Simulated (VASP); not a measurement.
# MgN2O: single point with PBE+D3(BJ)

System: MgN2O, a slab with vacuum.

```
CELL_PARAMETERS angstrom
3.29452 0.00000 0.00000
-1.64726 2.85314 0.00000
0.00000 0.00000 18.80000
ATOMIC_POSITIONS crystal
Mg 0.33333 0.66667 0.21277
O 0.66667 0.33333 0.21277
N 0.66667 0.33333 0.37766
N 0.66667 0.33333 0.43617
```

* Program: VASP 6.6.1
* Task: single point
* Functional: PBE
* Dispersion: D3(BJ)
* Potentials or basis: VASP PAW PBE potentials, release 64 (Mg, O, N)
* Cutoff: 520 eV
* k mesh: 9 × 9 × 1
* Occupations: gaussian, width 0.05 eV
* Spin: no spin polarisation

| Item | Value |
| --- | --- |
| Largest force | 2.125 eV/Å |
| Band gap on the k mesh | 1.99 eV (least direct gap 2.09 eV) |
| Dispersion energy per atom | -0.085 eV |

Forces on the atoms (eV/Å):
```
Mg   0.000  0.000 -0.114
O    0.000  0.000 -0.073
N    0.000  0.000 -1.938
N    0.000  0.000  2.125
```

Levels at points of the mesh, in eV from the valence-band top:
```tsv
k point	band 6	band 7	band 8	band 9	band 10	band 11	band 12	band 13
(0.00, 0.00, 0.00)	-5.80	-0.89	-0.37	-0.37	3.67	3.78	3.78	5.14
```

Wall time 75 s on 1 thread of Intel Xeon 8481C, on a shared host, peak memory 0.34 GiB.

Caveat: the standard files for N, O and F lose accuracy on very short bonds.
